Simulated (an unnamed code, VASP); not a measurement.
One calculation of Be3OsC2, two programs

```
CELL_PARAMETERS angstrom
2.00194 -4.06541 0.00000
2.00194 4.06541 0.00000
0.00000 0.00000 3.02284
ATOMIC_POSITIONS crystal
Be 0.20023 0.79977 0.00000
Be 0.79977 0.20023 0.00000
Be 0.00000 0.00000 0.50000
Os 0.50000 0.50000 0.00000
C 0.00000 0.50000 0.50000
C 0.50000 0.00000 0.50000
```

Change from the starting cell: species swapped into the CeAl2Cu3 type (Cmmm, No. 65).

Alike in both runs: functional PBE; k mesh 10 × 10 × 12; occupations gaussian, width 0.1 eV; no spin polarisation.

The unnamed code relaxed the structure, and its values are those at the end. VASP's run is a single point on that final structure, the one shown.

```csv
,VASP,unnamed code
version,VASP 6.6.1,unnamed code
potentials or method,"VASP PAW PBE potentials, release 64 (Be, Os_sv_GW, C)","scalar-relativistic, plane waves, PAW"
plane-wave cutoff (eV),700,420
valence electrons in the cell,30,30
```

```tsv
	VASP	unnamed code	unnamed code less VASP
gap on the k mesh at the Fermi level (eV)	none	none	-
pressure (GPa)	0.0	0.0	-0.03
```

A gap of «none» marks a metal or a gap that the smearing closes.

Neither program's run includes spin-orbit coupling.

Time and hardware:

- unnamed code: 5.4 min of wall time on 1 thread of an Arm Neoverse N1, started by `dft run input.yaml --threads 1 --pin off --max-ram 2560MiB --backend cpu --events-out ev --progress --plain --runs-dir out`.

Each run was timed once on a shared host, so it is rough. The unnamed code's time covers its whole relaxation, of 12 steps. The unnamed code was a development build. These times show the scale of the cost.
